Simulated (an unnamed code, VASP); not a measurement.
**Two plane-wave programs on B2C**

```
CELL_PARAMETERS angstrom
2.62445 0.00000 0.00000
-1.31222 2.27284 0.00000
0.00000 0.00000 3.32880
ATOMIC_POSITIONS crystal
B 0.00000 0.00000 0.74522
B 0.00000 0.00000 0.25478
C 0.33333 0.66667 0.50000
```

Alike in both runs: task relaxation of cell and atoms; functional PBE; k mesh 18 × 18 × 10; occupations gaussian, width 0.1 eV; no spin polarisation.

```csv
,VASP,unnamed code
version,VASP 6.6.1,unnamed code
potentials or method,"VASP PAW PBE potentials, release 64 (B, C)","scalar-relativistic, plane waves, PAW"
plane-wave cutoff (eV),600,420
valence electrons in the cell,10,10
```

```csv
,VASP,unnamed code,unnamed code less VASP
"gap on the k mesh at the Fermi level, each at its own relaxed structure (eV)",none,none,-
relaxed volume (Å³/atom),6.62,6.62,+0.002
relaxed length of the cell vector where the two differ most in proportion (Å),3.331,3.331,+0.0005
```

A gap of «none» marks a metal or a gap that the smearing closes.

Time and hardware:

- unnamed code: 19 s of wall time on 1 thread of an Intel Xeon at 2.7 GHz, started by `dft run input.yaml --threads 1 --pin off --max-ram 2560MiB --backend cpu --events-out ev --progress --plain --runs-dir out`.

Each run was timed once on a shared host, so it is rough. The unnamed code's time covers its whole relaxation, of 4 steps. The unnamed code was a development build.
